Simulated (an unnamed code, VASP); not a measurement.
## Two plane-wave programs on TlIn

```xyz
2
Lattice="0.0000 3.2500 3.2500 3.2500 0.0000 3.2500 3.2500 3.2500 0.0000" Properties=species:S:1:pos:R:3 pbc="T T T"
Tl    1.6250    1.6250    1.6250
In    0.0000    0.0000    0.0000
```

Alike in both runs: task single point; functional LDA; k mesh 5 × 5 × 5; occupations fermi-dirac, width 0.1 eV; no spin polarisation.

|  | VASP | unnamed code |
| --- | --- | --- |
| version | VASP 6.6.1 | unnamed code |
| potentials or method | VASP PAW LDA potentials, release 64 (Tl_d, In_d), cutoff 500 eV | PAW plane waves |
| valence electrons in the cell | 26 | 26 |

|  | VASP | unnamed code | unnamed code less VASP |
| --- | --- | --- | --- |
| gap on the k mesh at the Fermi level (eV) | none | none | - |
| pressure (GPa) | 1.3 | 1.2 | -0.07 |

LDA's correlation is that of Perdew and Zunger in VASP and of Perdew and Wang (1992) in the unnamed code. A gap of «none» marks a metal or a gap that the smearing closes.

Spin-orbit coupling is off throughout.

Cost of the runs:

|  | VASP | unnamed code |
| --- | --- | --- |
| wall time | not given | 1.7 s |
| run on | 1 core | 1 thread |
| processor | AMD EPYC 7R13 | Arm Neoverse V1 |
| launch command | `mpirun -np 1 vasp_std > vasp.out` | `dft run input.yaml --threads 1 --pin off --max-ram 2560MiB --backend cpu --events-out ev --progress --plain --runs-dir out` |

Each time is that of a single run on a host shared with other jobs, which can slow it. A run may also have computed things that aren't shown. The unnamed code was a development build.
